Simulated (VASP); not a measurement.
# ZnSn6O16 (a cell with a defect) in VASP: a series of runs

The runs below take ZnSn6O16 (a cell with a defect) through single point, with PBE.

All numbers are computed with VASP 6.6.1; they aren't measurements. Logs are shortened: lines on timing, memory, paths and dates and some standing lists are left out, and cuts for length are marked.

### Step 1. The cell of the first run

The cell holds a defect, 23 atoms: a = 6.827 Å, b = 6.827 Å, c = 6.476 Å, α = 90.00°, β = 90.00°, γ = 90.00°.

### Step 2. Single point, PBE

Input file INCAR:

```
ALGO = Normal
EDIFF = 1E-6
ENCUT = 520
GGA = PE
GGA_COMPAT = False
ISIF = 2
ISMEAR = -1
LASPH = True
LCHARG = False
LREAL = False
LWAVE = False
NBANDS = 113
NELECT = 196.0
NELM = 120
PREC = Accurate
SIGMA = 0.01
```

Input file KPOINTS:

```
k-points
0
Gamma
  1 1 1
```

Input file POSCAR:

```
ZnSn6O16
1.0
    4.8274600300      4.8274600300      0.0000000000
   -4.8274600300      4.8274600300      0.0000000000
    0.0000000000      0.0000000000      6.4759066800
Sn Zn O
6 1 16
Direct
   -0.0301197729      0.5007770101      0.2464823968
    0.5143465683     -0.0039301206      0.2511124821
    0.0053878230      0.0113659149      0.0010636348
    0.0095036520      0.5016599796      0.7530486835
    0.4962269983      0.0022452801      0.7474380406
    0.0036828891     -0.0101046927      0.5003540292
    0.4661263866      0.5031102246      0.4338255844
   -0.0080090772      0.8108188314      0.2404954359
    0.5522172081      0.2811663880      0.2739205624
   -0.0062167268      0.1904889930      0.2581085680
    0.5266767584      0.7075549003      0.2294592979
    0.3068014009      0.0236411072      0.0091519231
    0.8048254104      0.4811232999     -0.0145437550
    0.1802007670      0.4893786764      0.0144785904
    0.7032545021      0.0129689318     -0.0090850599
    0.0162388709      0.8113048012      0.7600952644
    0.4763701793      0.2868752908      0.6916812149
    0.0134503444      0.1904759427      0.7431430436
    0.4697189590      0.7135542249      0.7427735200
    0.2992464963     -0.0188543249      0.4856231190
    0.8060508996      0.5199596650      0.5103876821
    0.1811573777      0.5084230599      0.4853669386
    0.7085151361     -0.0242049648      0.5099644209
```

Potentials or basis: VASP PAW PBE potentials, release 64 (Sn_d, Zn, O).

The run is started by

```bash
$ cat potpaw_PBE.64/Sn_d/POTCAR potpaw_PBE.64/Zn/POTCAR potpaw_PBE.64/O/POTCAR > POTCAR
$ mpirun -np 1 vasp_gam > vasp.out
```

OUTCAR:

```text
EDIFF = 1E-6
   ENCUT = 520
   GGA = PE
   ISIF = 2
   ISMEAR = -1
   LASPH = True
   LREAL = False
   NELECT = 196.0
   NELM = 120
   PREC = Accurate

 ion  position               nearest neighbor table
   1  0.970  0.501  0.246-  13 2.04  21 2.05  14 2.08  22 2.12   8 2.12  10 2.13   4 3.21   4 3.29
                             3 3.71   6 3.73
   2  0.514  0.996  0.251-   9 1.97  11 1.98  20 2.12  12 2.12  15 2.13  23 2.14   5 3.22   5 3.26
                             6 3.71   3 3.72
   3  0.005  0.011  0.001-  12 2.06  15 2.06  10 2.07   8 2.07  18 2.07  16 2.08   6 3.24   6 3.25
                             1 3.71   4 3.71   2 3.72   5 3.73
   4  0.010  0.502  0.753-  14 2.06  13 2.06  22 2.09  21 2.10  16 2.11  18 2.13   1 3.21   1 3.29
                             3 3.71   6 3.71
   5  0.496  0.002  0.747-  19 1.98  17 1.98  15 2.12  23 2.12  12 2.14  20 2.17   2 3.22   2 3.26
                             6 3.72   3 3.73
   6  0.004  0.990  0.500-  23 2.02  20 2.02  16 2.08   8 2.08  10 2.08  18 2.09   3 3.24   3 3.25
                             2 3.71   4 3.71   5 3.72   1 3.73
   7  0.466  0.503  0.434-   9 1.93  11 1.97  22 1.97  17 2.23  21 2.38  19 2.46
   8  0.992  0.811  0.240-   3 2.07   6 2.08   1 2.12
   9  0.552  0.281  0.274-   7 1.93   2 1.97
  10  0.994  0.190  0.258-   3 2.07   6 2.08   1 2.13
  11  0.527  0.708  0.229-   7 1.97   2 1.98
  12  0.307  0.024  0.009-   3 2.06   2 2.12   5 2.14
  13  0.805  0.481  0.985-   1 2.04   4 2.06
  14  0.180  0.489  0.014-   4 2.06   1 2.08
  15  0.703  0.013  0.991-   3 2.06   5 2.12   2 2.13
  16  0.016  0.811  0.760-   3 2.08   6 2.08   4 2.11
  17  0.476  0.287  0.692-   5 1.98   7 2.23
  18  0.013  0.190  0.743-   3 2.07   6 2.09   4 2.13
  19  0.470  0.714  0.743-   5 1.98   7 2.46
  20  0.299  0.981  0.486-   6 2.02   2 2.12   5 2.17
  21  0.806  0.520  0.510-   1 2.05   4 2.10   7 2.38
  22  0.181  0.508  0.485-   7 1.97   4 2.09   1 2.12
  23  0.709  0.976  0.510-   6 2.02   5 2.12   2 2.14

  LATTYP: Found a simple tetragonal cell.
 ALAT       =     6.8270594462
 C/A-ratio  =     0.9485645659

  Lattice vectors:

 A1 = (   4.8274600300,   4.8274600300,   0.0000000000)
 A2 = (  -4.8274600300,   4.8274600300,   0.0000000000)
 A3 = (   0.0000000000,   0.0000000000,   6.4759066800)

Analysis of symmetry for initial positions (statically):
=====================================================================
 Subroutine PRICEL returns:
 Original cell was already a primitive cell.

 Routine SETGRP: Setting up the symmetry group for a
 simple tetragonal supercell.

 Subroutine GETGRP returns: Found  1 space group operations
 (whereof  1 operations were pure point group operations)
 out of a pool of 16 trial point group operations.

The static configuration has the point symmetry C_1 .

Analysis of symmetry for dynamics (positions and initial velocities):
=====================================================================
 Subroutine PRICEL returns:
 Original cell was already a primitive cell.

 Routine SETGRP: Setting up the symmetry group for a
 simple tetragonal supercell.

 Subroutine GETGRP returns: Found  1 space group operations
 (whereof  1 operations were pure point group operations)
 out of a pool of 16 trial point group operations.

The dynamic configuration has the point symmetry C_1 .

 Subroutine INISYM returns: Found  1 space group operations
 (whereof  1 operations are pure point group operations),
 and found     1 'primitive' translations

----------------------------------------------------------------------------------------

                                     Primitive cell

  volume of cell :     301.8339

  direct lattice vectors                    reciprocal lattice vectors
     4.827460030  4.827460030  0.000000000     0.103574136  0.103574136  0.000000000
    -4.827460030  4.827460030  0.000000000    -0.103574136  0.103574136  0.000000000
     0.000000000  0.000000000  6.475906680     0.000000000  0.000000000  0.154418532

  length of vectors
     6.827059446  6.827059446  6.475906680     0.146475947  0.146475947  0.154418532

  position of ions in fractional coordinates (direct lattice)
     0.969880227  0.500777010  0.246482397
     0.514346568  0.996069879  0.251112482
     0.005387823  0.011365915  0.001063635
     0.009503652  0.501659980  0.753048683
     0.496226998  0.002245280  0.747438041
     0.003682889  0.989895307  0.500354029
[... 15 lines left out ...]
     0.181157378  0.508423060  0.485366939
     0.708515136  0.975795035  0.509964421

  ion indices of the primitive-cell ions
   primitive index   ion index
                 1           1
                 2           2
                 3           3
                 4           4
                 5           5
                 6           6
[... 15 lines left out ...]
                22          22
                23          23

----------------------------------------------------------------------------------------

 KPOINTS: k-points

Automatic generation of k-mesh.
 Grid dimensions read from file:
 generate k-points for:    1    1    1

 Generating k-lattice:

  Cartesian coordinates                     Fractional coordinates (reciprocal lattice)
     0.103574136  0.103574136  0.000000000     1.000000000  0.000000000  0.000000000
    -0.103574136  0.103574136  0.000000000     0.000000000  1.000000000  0.000000000
     0.000000000  0.000000000  0.154418532     0.000000000  0.000000000  1.000000000

  Length of vectors
     0.146475947  0.146475947  0.154418532

  Shift w.r.t. Gamma in fractional coordinates (k-lattice)
     0.000000000  0.000000000  0.000000000

 Subroutine IBZKPT returns following result:
 ===========================================

 Found      1 irreducible k-points:

 Following reciprocal coordinates:
            Coordinates               Weight
  0.000000  0.000000  0.000000      1.000000
   k-points           NKPTS =      1   k-points in BZ     NKDIM =      1   number of bands    NBANDS=    113
   number of dos      NEDOS =    301   number of ions     NIONS =     23
   total plane-waves  NPLWV = 139968
   dimension x,y,z NGX =    54 NGY =   54 NGZ =   48
   dimension x,y,z NGXF=   108 NGYF=  108 NGZF=   96
   ions per type =               6   1  16
   NGX,Y,Z   is equivalent  to a cutoff of  13.15, 13.15, 12.32 a.u.
   NGXF,Y,Z  is equivalent  to a cutoff of  26.30, 26.30, 24.64 a.u.
 SYSTEM =  unknown system
   PREC   = accura    normal or accurate (medium, high low for compatibility)
   ISTART =      0    job   : 0-new  1-cont  2-samecut
   ICHARG =      2    charge: 1-file 2-atom 10-const
   ISPIN  =      1    spin polarized calculation?
   LNONCOLLINEAR =      F non collinear calculations
   LSORBIT =      F    spin-orbit coupling
   LASPH  =      T    aspherical Exc in radial PAW
   ENCUT  =  520.0 eV  38.22 Ry    6.18 a.u.  12.69 12.69 12.04*2*pi/ulx,y,z
   NELM   =    120;   NELMIN=  2; NELMDL= -5     # of ELM steps
   EDIFF  = 0.1E-05   stopping-criterion for ELM
   LREAL  =      F    real-space projection
   EDIFFG = 0.1E-04   stopping-criterion for IOM
   NSW    =      0    number of steps for IOM
   IBRION =     -1    ionic relax: 0-MD 1-quasi-New 2-CG
   NFREE  =      0    steps in history (QN), initial steepest desc. (CG)
   ISIF   =      2    stress and relaxation
   ISYM   =      2    0-nonsym 1-usesym 2-fastsym
   POTIM  = 0.5000    time-step for ionic-motion
   TEBEG  =    0.0;   TEEND  =   0.0 temperature during run
   PSTRESS=    0.0 pullay stress
   NELECT =     196.0000    total number of electrons
   NUPDOWN=      -1.0000    fix difference up-down
   EMIN   =  10.00;   EMAX   =-10.00  energy-range for DOS
   EFERMI =   0.00;   METHOD = LEGACY
   ISMEAR =    -1;   SIGMA  =   0.01  broadening in eV -4-tet -1-fermi 0-gaus
   EFERMI_NEDOS =   21; number of points for ismear=-14 and -15
   IALGO  =     38    algorithm
   IMIX   =      4    mixing-type and parameters
     AMIX     =   0.40;   BMIX     =  1.00
     AMIX_MAG =   1.60;   BMIX_MAG =  1.00
  volume/ion in A,a.u.               =      13.12        88.56
  Fermi-wavevector in a.u.,A,eV,Ry     =   1.417656  2.678981 27.344290  2.009749
  Thomas-Fermi vector in A             =   2.538863
   LORBIT       =      0    0 simple, 1 ext, 2 COOP (PROOUT), +10 PAW based schemes
   GGA     = PE    functional components
   LHFCALC =     F    Hartree Fock is set to
   AEXX    =    0.0000 exact exchange contribution
   IVDW    =     0    specifies the selected vdW correction
   LEPSILON=     F    determine dielectric tensor
   LRPA    =     F    only Hartree local field effects (RPA)
 non-spin polarized calculation
  energy-cutoff  :      520.00
  volume of cell :      301.83
 maximum number of plane-waves:      4061
 NGX is ok and might be reduce to    50
   NGX = 25   NGY = 25   NGZ = 25

 number of electron     195.9999993 magnetization

 Free energy of the ion-electron system (eV)
  ---------------------------------------------------
  ext. energy  EPLUGINS =         0.00000000
  ---------------------------------------------------
  free energy    TOTEN  =      -108.19232474 eV

  energy without entropy =     -108.16526096  energy(sigma->0) =     -108.17879285

 E-fermi :   4.2295     XC(G=0): -10.6078

 val. band max:        4.2257713795   @ k =   0.0000   0.0000   0.0000
 cond. band min:       4.2331286185   @ k =   0.0000   0.0000   0.0000
 fundamental gap:      0.0073572391
 Fermi energy:         4.2294502722

 k-point     1 :       0.0000    0.0000    0.0000
  band No.  band energies     occupation
      1     -18.0023      2.00000
      2     -17.9784      2.00000
      3     -17.5997      2.00000
      4     -17.4222      2.00000
      5     -17.3400      2.00000
      6     -17.2664      2.00000
[... 102 lines left out ...]
    109      11.3167      0.00000
    110      12.2341      0.00000
 [bands above 110 left out]

------------------------ aborting loop because EDIFF is reached ----------------------------------------

  FORCE on cell =-STRESS in cart. coord.  units (eV):
  Direction    XX          YY          ZZ          XY          YZ          ZX
  --------------------------------------------------------------------------------------
  -------------------------------------------------------------------------------------
  Total       49.8638940     49.0839152     41.8922559      0.5992163      0.8060938     -0.7014692
  in kB      264.6846907    260.5444516    222.3700936      3.1807261      4.2788614     -3.7234990
  external PRESSURE =     249.1997453 kB  Pullay stress =       0.0000000 kB

 VOLUME and BASIS-vectors are now :
 -----------------------------------------------------------------------------
  energy-cutoff  :      520.00
  volume of cell :      301.83
      direct lattice vectors                 reciprocal lattice vectors
     4.827460030  4.827460030  0.000000000     0.103574136  0.103574136  0.000000000
    -4.827460030  4.827460030  0.000000000    -0.103574136  0.103574136  0.000000000
     0.000000000  0.000000000  6.475906680     0.000000000  0.000000000  0.154418532

 POSITION                                       TOTAL-FORCE (eV/Angst)
 -----------------------------------------------------------------------------------
      2.26458      7.09954      1.59620         0.115373      0.136076     -0.039620
     -2.32550      7.29148      1.62618        -0.006038     -0.064445      0.006647
     -0.02886      0.08088      0.00689        -0.017111     -0.021868     -0.035535
     -2.37587      2.46762      4.87667        -0.083292     -0.054257     -0.102286
      2.38468      2.40636      4.84034        -0.046376      0.015562     -0.055740
     -4.76090      4.79646      3.24025        -0.037307      0.000233     -0.030035
[... 15 lines left out ...]
     -1.57986      3.32892      3.14319        -0.005167     -0.004933      0.013844
     -1.29028      8.13094      3.30248        -0.030974      0.029486     -0.034652
 -----------------------------------------------------------------------------------
    total drift:                                0.001843     -0.001463     -0.000116

  FREE ENERGIE OF THE ION-ELECTRON SYSTEM (eV)
  ---------------------------------------------------
  free  energy   TOTEN  =      -108.1923247391 eV

  energy  without entropy=     -108.1652609566  energy(sigma->0) =     -108.17879285
```

It took 2.7 min on 1 thread of Intel Xeon 8481C, shared host; peak memory 0.34 GiB.

Results:

```
Free energy   : -108.1923 eV
Largest force : 1.536 eV/Å
```

Forces in eV/Å, atoms in the order of the input:
```
Sn   0.115  0.136 -0.040
Sn  -0.006 -0.064  0.007
Sn  -0.017 -0.022 -0.036
Sn  -0.083 -0.054 -0.102
Sn  -0.046  0.016 -0.056
Sn  -0.037  0.000 -0.030
Zn   0.453  0.489  1.384
O   -0.001 -0.018 -0.020
O   -0.077 -0.051 -0.200
O   -0.020  0.027 -0.050
O   -0.082 -0.263  0.123
O    0.057 -0.034 -0.099
O   -0.116 -0.051  0.045
O    0.045  0.030 -0.202
O    0.026 -0.076 -0.034
O   -0.019 -0.040 -0.045
O   -0.115  0.099 -0.158
O   -0.068 -0.025 -0.023
O    0.143 -0.042 -0.352
O   -0.055  0.038  0.000
O   -0.059 -0.120 -0.090
O   -0.005 -0.005  0.014
O   -0.031  0.029 -0.035
```

Levels at points of the mesh, in eV from the Fermi level:
```
           k point  band 96  band 97  band 98  band 99  band 100  band 101
(0.00, 0.00, 0.00)    -0.27    -0.11     0.00     0.00      1.06      3.99
```

Caveat: the k points lie up to 0.97 Å⁻¹ apart, too coarse for converged energies, forces and pressures; the cell carries a net charge on a neutralising background, which shifts energy and pressure; the cell is charged against a uniform background, so pressure and absolute levels hang on convention; spin-orbit coupling is left out, which moves the levels of the heavy elements.

(Part 1 of 2 ends here.)
